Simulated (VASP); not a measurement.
Wanted: the native input for a VASP 6.6.1 run.

```yaml
Task: single point
Functional: PBEsol
Potentials_or_basis: VASP PAW PBE potentials, release 64 (Sn_d, O)
Cutoff: 520 eV
k_mesh: 6 × 6 × 6
Occupations: methfessel-paxton, width 0.01 eV
Spin: no spin polarisation
Dipole_correction: no
Further_INCAR_settings: ALGO = Normal; EDIFF = 1e-06; NBANDS = 28
```

The structure of SnO lies in POSCAR:

```
SnO
1.0
    3.8010998688      0.0000000000      0.0000000000
    0.0000000000      3.8010998688      0.0000000000
    0.0000000000      0.0000000000      4.7449351153
Sn O
2 2
Direct
    0.5000000000      0.0000000000      0.2433920591
    0.0000000000      0.5000000000      0.7566079409
    0.0000000000      0.0000000000      0.0000000000
    0.5000000000      0.5000000000      0.0000000000
```

These files were run (other wordings do the same):

INCAR

```
SYSTEM = SnO
  PREC = Accurate
  ENCUT = 520
  EDIFF = 1E-6
  ISMEAR = 1
  SIGMA = 0.01
  LREAL = .False.
  LASPH = .True.
  NELM = 80
  ALGO = Normal
  ISIF = 2
  LWAVE = .False.
  LCHARG = .False.
  GGA = PS
  NBANDS = 28
```

KPOINTS

```
Automatic mesh
0
Gamma
  6 6 6
  0 0 0
```

Potentials or basis: VASP PAW PBE potentials, release 64 (Sn_d, O).

Command:

```console
$ cat potpaw_PBE.64/Sn_d/POTCAR potpaw_PBE.64/O/POTCAR > POTCAR
$ mpirun -np 1 vasp_std > vasp.out
```

Results of the run:

```yaml
Pressure: 0.2 GPa
Largest_force: 0.089 eV/Å
Band_gap_on_the_k_mesh: zero (bands 20 and 21 overlap by 0.12 eV)
```

Caveat: semilocal functionals underestimate gaps, and a narrow one can read as zero; the PAW data sets were made with another functional, which shifts forces and pressure a little; spin-orbit coupling is left out, which moves the levels of the heavy elements.

It took 70 s on 1 thread of Intel(R) Xeon(R) Platinum 8259CL CPU @ 2.50GHz (Skylake/Cascade Lake) (shared host), peak memory 0.2 GiB.
